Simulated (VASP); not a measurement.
TaC: single point with PBE

TaC, a slab with vacuum:

```
Ta C
1.0
     3.16462    0.00000    0.00000
     0.00000    3.16462    0.00000
     0.00000    0.00000   21.87443
Ta C
3 3
Direct
  0.00000 0.00000 0.27429
  0.50000 0.50000 0.37516
  0.00000 0.00000 0.47493
  0.50000 0.50000 0.27429
  0.00000 0.00000 0.37154
  0.50000 0.50000 0.47398
```

```yaml
Program: VASP 6.6.1
Task: single point
Functional: PBE
Potentials_or_basis: VASP PAW PBE potentials, release 64 (Ta_pv, C)
Cutoff: 520 eV
k_mesh: 10 × 10 × 1
Occupations: methfessel-paxton, width 0.1 eV
Spin: no spin polarisation
Dipole_correction: yes
Further_INCAR_settings: ALGO = Normal; EDIFF = 1e-06; NBANDS = 32; NELMDL = -8
```

* Largest force: 2.281 eV/Å
* Band gap on the k mesh: zero (an odd number of electrons rules out a gap without spin polarisation)

Forces on the atoms (eV/Å):
```
Ta   0.000  0.000  1.716
Ta   0.000  0.000 -0.389
Ta   0.000  0.000 -2.281
C    0.000  0.000 -1.661
C    0.000  0.000  0.778
C    0.000  0.000  1.837
```

Levels at points of the mesh, in eV from the Fermi level:
```csv
k point,band 19,band 20,band 21,band 22,band 23,band 24,band 25,band 26
"(0.00, 0.00, 0.00)",-2.57,-2.12,-2.12,-1.78,-0.58,-0.58,-0.51,0.49
"(0.50, 0.00, 0.00)",-4.64,-4.59,-4.28,0.67,1.02,1.26,1.89,2.20
"(0.50, 0.50, 0.00)",-2.50,-2.50,-1.91,-1.91,-1.09,0.51,0.51,1.54
```

Wall time 8 min on 1 thread of Intel Xeon 8259CL (shared host), peak memory 0.37 GiB.

Caveat: spin-orbit coupling is left out, which moves the levels of the heavy elements; an odd number of electrons without spin polarisation forces a metal; a magnetic or distorted state may lie lower.
